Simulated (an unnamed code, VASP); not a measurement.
# One calculation of Na5VIrO2, two programs

```
CELL_PARAMETERS angstrom
4.50945 0.00000 0.00000
0.00000 4.50945 0.00000
0.00000 0.00000 8.11890
ATOMIC_POSITIONS crystal
O 0.00000 0.00000 0.21616
O 0.00000 0.00000 0.78384
Na 0.50000 0.00000 0.26316
Na 0.00000 0.50000 0.26316
Na 0.50000 0.00000 0.73684
Na 0.00000 0.50000 0.73684
Na 0.00000 0.00000 0.50000
V 0.00000 0.00000 0.00000
Ir 0.50000 0.50000 0.50000
```

Alike in both runs: functional r2SCAN; k mesh 7 × 7 × 4; no spin polarisation.

The unnamed code relaxed the structure, and its values are those at the end. VASP's run is a single point on that final structure, the one shown.

```csv
,VASP,unnamed code
version,VASP 6.6.1,unnamed code
potentials or method,"VASP PAW PBE potentials, release 64 (O, Na_pv, V_sv, Ir)",PAW plane waves
plane-wave cutoff (eV),520,500
occupations,"fermi-dirac, width 0.1 eV",fermi-dirac
valence electrons in the cell,69,87
```

```tsv
	VASP	unnamed code	unnamed code less VASP
pressure (GPa)	3.6	3.5	-0.10
rms of the force components (eV/Å)	0.051	0.001	-0.0500
```

VASP's potentials were made for PBE, not for r2SCAN. VASP's potentials hold 69 valence electrons a cell and the unnamed code's 87, so a difference there can come from the potentials and not from the codes. The unnamed code's warnings: stress scf threshold loose.

Spin-orbit coupling is off throughout.

Run times:

- unnamed code: 70 s of wall time on 2 threads of an Arm Neoverse V2, started by `dft run input.yaml --threads 2 --pin off --max-ram 2560MiB --backend cpu --events-out ev --progress --plain --runs-dir out`.

Each time is that of a single run on a shared host, so it is rough. The unnamed code's time covers its whole relaxation, of 4 steps. The unnamed code was a development build.
